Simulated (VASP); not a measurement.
# Co (Im-3m) in VASP: a series of runs

Runs on Co. Level: r2SCAN. Tasks: single point.

Everything below comes from runs of VASP 6.6.1. Logs are shortened: lines on timing, memory, paths and dates and some standing lists are left out, and cuts for length are marked.

### 1 The cell of the first run

Symmetry: Im-3m, No. 229, cubic system. Conventional cell: a = 2.798 Å, b = 2.798 Å, c = 2.798 Å, α = 90.00°, β = 90.00°, γ = 90.00°. Within 3.2 Å of Co (site symmetry m-3m) lie 14 Co at 2.42 to 2.80 Å.

This isn't the form of Co at room conditions, which is hcp.

### 2 Single point, r2SCAN

POSCAR

```
Co
1.0
   -1.3988693441      1.3988693441      1.3988693441
    1.3988693441     -1.3988693441      1.3988693441
    1.3988693441      1.3988693441     -1.3988693441
Co
1
Direct
    0.0000000000      0.0000000000      0.0000000000
```

INCAR.step1

```
SYSTEM = Co
PREC     = Accurate       ! precision mode
ENCUT    = 520            ! plane-wave cutoff, eV
ISMEAR   = 0              ! smearing method
SIGMA    = 0.05           ! smearing width, eV
LREAL    = .False.        ! projectors in reciprocal space
LASPH    = .True.         ! aspherical terms in the spheres
NELM     = 60             ! most SCF steps
NBANDS   = 10             ! bands
GGA      = PE             ! functional
ALGO     = Normal         ! electronic algorithm
EDIFF    = 1E-4           ! SCF threshold, eV
LWAVE    = .True.         ! write WAVECAR
LCHARG   = .False.        ! write CHGCAR
```

INCAR.step2

```
SYSTEM = Co
PREC     = Accurate       ! precision mode
ENCUT    = 520            ! plane-wave cutoff, eV
EDIFF    = 1E-6           ! SCF threshold, eV
ISMEAR   = 0              ! smearing method
SIGMA    = 0.05           ! smearing width, eV
LREAL    = .False.        ! projectors in reciprocal space
LASPH    = .True.         ! aspherical terms in the spheres
NELM     = 60             ! most SCF steps
ALGO     = Normal         ! electronic algorithm
ISIF     = 2              ! what is computed and relaxed
LWAVE    = .False.        ! write WAVECAR
LCHARG   = .False.        ! write CHGCAR
METAGGA  = R2SCAN         ! meta-GGA
LMIXTAU  = .True.       
NBANDS   = 10             ! bands
ISTART   = 1
```

KPOINTS

```
regular mesh
0
Gamma
  20 20 20
  0 0 0
```

Potentials or basis: VASP PAW PBE potentials, release 64 (Co).

Run with:

```bash
$ cat potpaw_PBE.64/Co/POTCAR > POTCAR
$ cp INCAR.step1 INCAR
$ mpirun -np 1 vasp_std > vasp.out
$ cp INCAR.step2 INCAR
$ mpirun -np 1 vasp_std > vasp.out
```

OUTCAR:

```text
SYSTEM = Co
   PREC = Accurate
   ENCUT = 520
   EDIFF = 1E-6
   ISMEAR = 0
   LREAL = .False.
   LASPH = .True.
   NELM = 60
   ISIF = 2
   METAGGA = R2SCAN
   ISTART = 1

 ion  position               nearest neighbor table
   1  0.000  0.000  0.000-

  LATTYP: Found a body centered cubic cell.
 ALAT       =     2.7977386882

  Lattice vectors:

 A1 = (  -1.3988693441,   1.3988693441,   1.3988693441)
 A2 = (   1.3988693441,  -1.3988693441,   1.3988693441)
 A3 = (   1.3988693441,   1.3988693441,  -1.3988693441)

Analysis of symmetry for initial positions (statically):
=====================================================================
 Subroutine PRICEL returns:
 Original cell was already a primitive cell.

 Routine SETGRP: Setting up the symmetry group for a
 body centered cubic supercell.

 Subroutine GETGRP returns: Found 48 space group operations
 (whereof 48 operations were pure point group operations)
 out of a pool of 48 trial point group operations.

The static configuration has the point symmetry O_h .

Analysis of symmetry for dynamics (positions and initial velocities):
=====================================================================
 Subroutine PRICEL returns:
 Original cell was already a primitive cell.

 Routine SETGRP: Setting up the symmetry group for a
 body centered cubic supercell.

 Subroutine GETGRP returns: Found 48 space group operations
 (whereof 48 operations were pure point group operations)
 out of a pool of 48 trial point group operations.

The dynamic configuration has the point symmetry O_h .

 Subroutine INISYM returns: Found 48 space group operations
 (whereof 48 operations are pure point group operations),
 and found     1 'primitive' translations

----------------------------------------------------------------------------------------

                                     Primitive cell

  volume of cell :      10.9494

  direct lattice vectors                    reciprocal lattice vectors
    -1.398869344  1.398869344  1.398869344     0.000000000  0.357431523  0.357431523
     1.398869344 -1.398869344  1.398869344     0.357431523  0.000000000  0.357431523
     1.398869344  1.398869344 -1.398869344     0.357431523  0.357431523  0.000000000

  length of vectors
     2.422912777  2.422912777  2.422912777     0.505484507  0.505484507  0.505484507

  position of ions in fractional coordinates (direct lattice)
     0.000000000  0.000000000  0.000000000

  ion indices of the primitive-cell ions
   primitive index   ion index
                 1           1

----------------------------------------------------------------------------------------

 KPOINTS: regular mesh

Automatic generation of k-mesh.
 Grid dimensions read from file:
 generate k-points for:   20   20   20

 Generating k-lattice:

  Cartesian coordinates                     Fractional coordinates (reciprocal lattice)
     0.000000000  0.017871576  0.017871576     0.050000000  0.000000000  0.000000000
     0.017871576  0.000000000  0.017871576     0.000000000  0.050000000  0.000000000
     0.017871576  0.017871576  0.000000000     0.000000000  0.000000000  0.050000000

  Length of vectors
     0.025274225  0.025274225  0.025274225

  Shift w.r.t. Gamma in fractional coordinates (k-lattice)
     0.000000000  0.000000000  0.000000000

 Subroutine IBZKPT returns following result:
 ===========================================

 Found    256 irreducible k-points:

 Following reciprocal coordinates:
            Coordinates               Weight
  0.000000  0.000000  0.000000      1.000000
  0.050000  0.000000  0.000000     12.000000
  0.100000  0.000000  0.000000     12.000000
  0.150000  0.000000  0.000000     12.000000
  0.200000  0.000000  0.000000     12.000000
  0.250000  0.000000  0.000000     12.000000
[... 16 lines left out ...]
  0.200000  0.100000  0.000000     48.000000
  0.250000  0.100000  0.000000     48.000000
 [... further k-points ...]
   k-points           NKPTS =    256   k-points in BZ     NKDIM =    256   number of bands    NBANDS=     10
   number of dos      NEDOS =    301   number of ions     NIONS =      1
   total plane-waves  NPLWV =   5832
   dimension x,y,z NGX =    18 NGY =   18 NGZ =   18
   dimension x,y,z NGXF=    36 NGYF=   36 NGZF=   36
   ions per type =               1
   NGX,Y,Z   is equivalent  to a cutoff of  12.35, 12.35, 12.35 a.u.
   NGXF,Y,Z  is equivalent  to a cutoff of  24.70, 24.70, 24.70 a.u.
 SYSTEM =  Co
   PREC   = accura    normal or accurate (medium, high low for compatibility)
   ISTART =      1    job   : 0-new  1-cont  2-samecut
   ICHARG =      0    charge: 1-file 2-atom 10-const
   ISPIN  =      1    spin polarized calculation?
   LNONCOLLINEAR =      F non collinear calculations
   LSORBIT =      F    spin-orbit coupling
   LASPH  =      T    aspherical Exc in radial PAW
   ENCUT  =  520.0 eV  38.22 Ry    6.18 a.u.   4.51  4.51  4.51*2*pi/ulx,y,z
   NELM   =     60;   NELMIN=  2; NELMDL=  0     # of ELM steps
   EDIFF  = 0.1E-05   stopping-criterion for ELM
   LREAL  =      F    real-space projection
   EDIFFG = 0.1E-04   stopping-criterion for IOM
   NSW    =      0    number of steps for IOM
   IBRION =     -1    ionic relax: 0-MD 1-quasi-New 2-CG
   NFREE  =      0    steps in history (QN), initial steepest desc. (CG)
   ISIF   =      2    stress and relaxation
   ISYM   =      2    0-nonsym 1-usesym 2-fastsym
   POTIM  = 0.5000    time-step for ionic-motion
   TEBEG  =    0.0;   TEEND  =   0.0 temperature during run
   PSTRESS=    0.0 pullay stress
   NELECT =       9.0000    total number of electrons
   NUPDOWN=      -1.0000    fix difference up-down
   EMIN   =  10.00;   EMAX   =-10.00  energy-range for DOS
   EFERMI =   0.00;   METHOD = LEGACY
   ISMEAR =     0;   SIGMA  =   0.05  broadening in eV -4-tet -1-fermi 0-gaus
   EFERMI_NEDOS =   21; number of points for ismear=-14 and -15
   IALGO  =     38    algorithm
   IMIX   =      4    mixing-type and parameters
     AMIX     =   0.40;   BMIX     =  1.00
     AMIX_MAG =   1.60;   BMIX_MAG =  1.00
  volume/ion in A,a.u.               =      10.95        73.89
  Fermi-wavevector in a.u.,A,eV,Ry     =   1.533528  2.897949 31.996952  2.351710
  Thomas-Fermi vector in A             =   2.640583
   LORBIT       =      0    0 simple, 1 ext, 2 COOP (PROOUT), +10 PAW based schemes
   METAGGA = R2SCAN    functional components
   LHFCALC =     F    Hartree Fock is set to
   AEXX    =    0.0000 exact exchange contribution
   IVDW    =     0    specifies the selected vdW correction
   LEPSILON=     F    determine dielectric tensor
   LRPA    =     F    only Hartree local field effects (RPA)
 non-spin polarized calculation
 Gauss-broadening in eV      SIGMA  =   0.05
  energy-cutoff  :      520.00
  volume of cell :       10.95
 maximum number of plane-waves:       321
   NGX =  9   NGY =  9   NGZ =  9

 number of electron       9.0000001 magnetization

 Free energy of the ion-electron system (eV)
  ---------------------------------------------------
  ext. energy  EPLUGINS =         0.00000000
  ---------------------------------------------------
  free energy    TOTEN  =       -12.43372139 eV

  energy without entropy =      -12.42838171  energy(sigma->0) =      -12.43105155

 E-fermi :   9.7020     XC(G=0): -14.5258

 val. band max:        9.7015426621   @ k =  -0.3000   0.3500   0.2000
 cond. band min:       9.7039545880   @ k =   0.3000   0.2500   0.0500
 fundamental gap:      0.0024119259
 Fermi energy:         9.7019540865

 k-point     1 :       0.0000    0.0000    0.0000
  band No.  band energies     occupation
      1       0.6866      2.00000
      2       8.0171      2.00000
      3       8.0171      2.00000
      4       8.0172      2.00000
      5       9.4432      2.00000
      6       9.4432      2.00000
      7      36.7025      0.00000
      8      36.7025      0.00000
      9      36.7026      0.00000
     10      42.1020      0.00000

 k-point     2 :       0.0500    0.0000    0.0000
  band No.  band energies     occupation
      1       0.7959      2.00000
      2       7.9881      2.00000
      3       8.0142      2.00000
      4       8.0721      2.00000
      5       9.4136      2.00000
      6       9.4455      2.00000
      7      35.8835      0.00000
      8      36.5310      0.00000
      9      36.5907      0.00000
     10      41.5466      0.00000

 k-point     3 :       0.1000    0.0000    0.0000
  band No.  band energies     occupation
      1       1.1194      2.00000
      2       7.9047      2.00000
      3       7.9985      2.00000
      4       8.2336      2.00000
      5       9.3394      2.00000
      6       9.4528      2.00000
      7      33.9702      0.00000
      8      35.9369      0.00000
      9      36.3067      0.00000
     10      40.5488      0.00000

 k-point     4 :       0.1500    0.0000    0.0000
  band No.  band energies     occupation
      1       1.6432      2.00000
      2       7.7763      2.00000
      3       7.9545      2.00000
      4       8.4916      2.00000
      5       9.2592      2.00000
      6       9.4661      2.00000
      7      31.5898      0.00000
      8      34.9332      0.00000
      9      35.9489      0.00000
     10      38.7271      0.00000

 k-point     5 :       0.2000    0.0000    0.0000
  band No.  band energies     occupation
      1       2.3387      2.00000
      2       7.6174      2.00000
      3       7.8780      2.00000
      4       8.8289      2.00000
      5       9.2161      2.00000
      6       9.4866      2.00000
      7      29.0428      0.00000
      8      33.7490      0.00000
      9      35.5923      0.00000
     10      37.0215      0.00000

 k-point     6 :       0.2500    0.0000    0.0000
  band No.  band energies     occupation
      1       3.1511      2.00000
      2       7.4448      2.00000
      3       7.8117      2.00000
      4       9.2206      2.00000
      5       9.2282      2.00000
      6       9.5140      2.00000
      7      26.4809      0.00000
      8      32.5824      0.00000
      9      35.2760      0.00000
     10      35.4637      0.00000
[... 183 lines left out ...]
 k-point    21 :       0.1000    0.1000    0.0000
  band No.  band energies     occupation
      1       1.9497      2.00000
      2       7.7635      2.00000
      3       7.8316      2.00000
      4       8.6807      2.00000
      5       9.1918      2.00000
      6       9.5046      2.00000
      7      31.2545      0.00000
      8      32.5562      0.00000
      9      36.9214      0.00000
     10      36.9892      0.00000

 k-point    22 :       0.1500    0.1000    0.0000
  band No.  band energies     occupation
      1       2.6314      2.00000
      2       7.6209      2.00000
      3       7.7229      2.00000
      4       9.0387      2.00000
      5       9.1414      2.00000
      6       9.5482      1.99999
      7      29.1141      0.00000
      8      31.1011      0.00000
      9      35.3779      0.00000
     10      36.9585      0.00000

 k-point    23 :       0.2000    0.1000    0.0000
  band No.  band energies     occupation
      1       3.4282      2.00000
      2       7.4490      2.00000
      3       7.6326      2.00000
      4       9.1438      2.00000
      5       9.4531      2.00000
      6       9.6073      1.99256
      7      26.6539      0.00000
      8      30.0068      0.00000
      9      34.0202      0.00000
     10      36.7602      0.00000

 k-point    24 :       0.2500    0.1000    0.0000
  band No.  band energies     occupation
      1       4.2369      2.00000
      2       7.2807      2.00000
      3       7.6304      2.00000
      4       9.2016      2.00000
      5       9.6201      1.97940
      6       9.9613      0.00000
      7      24.1935      0.00000
      8      29.0981      0.00000
      9      32.8439      0.00000
     10      36.5278      0.00000

 [... further k-points ...]

------------------------ aborting loop because EDIFF is reached ----------------------------------------

  FORCE on cell =-STRESS in cart. coord.  units (eV):
  Direction    XX          YY          ZZ          XY          YZ          ZX
  --------------------------------------------------------------------------------------
  -------------------------------------------------------------------------------------
  Total       -1.1698510     -1.1698510     -1.1698510     -0.0000000     -0.0000000     -0.0000000
  in kB     -171.1786833   -171.1786833   -171.1786833     -0.0000000     -0.0000000     -0.0000000
  external PRESSURE =    -171.1786833 kB  Pullay stress =       0.0000000 kB

 VOLUME and BASIS-vectors are now :
 -----------------------------------------------------------------------------
  energy-cutoff  :      520.00
  volume of cell :       10.95
      direct lattice vectors                 reciprocal lattice vectors
    -1.398869344  1.398869344  1.398869344     0.000000000  0.357431523  0.357431523
     1.398869344 -1.398869344  1.398869344     0.357431523  0.000000000  0.357431523
     1.398869344  1.398869344 -1.398869344     0.357431523  0.357431523  0.000000000

 POSITION                                       TOTAL-FORCE (eV/Angst)
 -----------------------------------------------------------------------------------
      0.00000      0.00000      0.00000         0.000000     -0.000000     -0.000000
 -----------------------------------------------------------------------------------
    total drift:                                0.000000      0.000000      0.000000

  FREE ENERGIE OF THE ION-ELECTRON SYSTEM (eV)
  ---------------------------------------------------
  free  energy   TOTEN  =       -12.4337213885 eV

  energy  without entropy=      -12.4283817097  energy(sigma->0) =      -12.43105155
```

Wall time 36 s (1 thread of Intel Xeon 6975P-C (Granite Rapids), shared host); peak memory 0.15 GiB.

Results:

```
Free energy            : -12.4337 eV
Pressure               : -17.1 GPa
Band gap on the k mesh : zero (an odd number of electrons rules out a gap without spin polarisation)
```

Caveat: the cell stands under tension; the PAW data sets were made with another functional, which shifts forces and pressure a little; the run has no spin polarisation. Spin polarisation is off, so any magnetic state and its effect on volume and gap are missing.

### 3 Single point, r2SCAN, collinear spin, ferromagnetic start

POSCAR is that of step 2.

INCAR.step1

```
PREC     = Accurate       # precision mode
ENCUT    = 520            # plane-wave cutoff, eV
ISMEAR   = 0              # smearing method
SIGMA    = 0.05           # smearing width, eV
LREAL    = F              # projectors in reciprocal space
LASPH    = T              # aspherical terms in the spheres
NELM     = 150            # most SCF steps
ISPIN    = 2              # spin polarisation
MAGMOM   = 2.23           # initial moments
LMAXMIX  = 4              # l up to which the mixer works
NBANDS   = 14             # bands
GGA      = PE             # functional
ALGO     = Normal         # electronic algorithm
EDIFF    = 1E-4           # SCF threshold, eV
LWAVE    = T              # write WAVECAR
LCHARG   = F              # write CHGCAR
```

INCAR.step2

```
PREC     = Accurate       # precision mode
ENCUT    = 520            # plane-wave cutoff, eV
EDIFF    = 1E-6           # SCF threshold, eV
ISMEAR   = 0              # smearing method
SIGMA    = 0.05           # smearing width, eV
LREAL    = F              # projectors in reciprocal space
LASPH    = T              # aspherical terms in the spheres
NELM     = 150            # most SCF steps
ALGO     = Normal         # electronic algorithm
ISIF     = 2              # what is computed and relaxed
LWAVE    = F              # write WAVECAR
LCHARG   = F              # write CHGCAR
ISPIN    = 2              # spin polarisation
MAGMOM   = 2.23           # initial moments
LORBIT   = 11             # projections on sites
LMAXMIX  = 4              # l up to which the mixer works
METAGGA  = R2SCAN         # meta-GGA
LMIXTAU  = T            
NBANDS   = 14             # bands
ISTART   = 1
```

KPOINTS

```
regular mesh
0
Gamma
  20 20 20
```

Potentials or basis: VASP PAW PBE potentials, release 64 (Co).

Run with:

```bash
$ cat potpaw_PBE.64/Co/POTCAR > POTCAR
$ cp INCAR.step1 INCAR
$ mpirun -np 1 vasp_std > vasp.out
$ cp INCAR.step2 INCAR
$ mpirun -np 1 vasp_std > vasp.out
```

It took 1.8 min on 1 thread of Intel Xeon 6975P-C (Granite Rapids), shared host; peak memory 0.17 GiB.

It converged, with:

| Quantity | Value |
| --- | --- |
| Free energy | -13.2408 eV |
| Pressure | 0.0 GPa |
| Net moment | 1.91 μB per cell |
| Site moments | Co +1.97 μB |
| Valence electrons inside the program's atomic spheres | Co 8.27 |

Levels at points of the mesh, in eV from the Fermi level:
Spin up:
```tsv
k point	band 3	band 4	band 5	band 6	band 7	band 8
(0.00, 0.00, 0.00)	-3.94	-3.94	-3.10	-3.10	25.93	25.93
(0.50, 0.00, 0.00)	-2.94	-2.94	-1.50	-0.43	6.03	18.72
(0.50, 0.50, 0.50)	-1.74	-1.74	-1.74	9.50	9.50	9.50
```
Spin down:
```tsv
k point	band 1	band 2	band 3	band 4	band 5	band 6	band 7
(0.00, 0.00, 0.00)	-10.34	-1.85	-1.85	-1.85	0.86	0.86	25.97
(0.50, 0.00, 0.00)	-4.97	-3.09	-0.84	0.49	0.94	1.09	7.50
(0.50, 0.50, 0.50)	-3.88	-3.88	0.67	0.67	0.67	9.59	9.59
```

Caveat: the PAW data sets were made with another functional, which shifts forces and pressure a little.
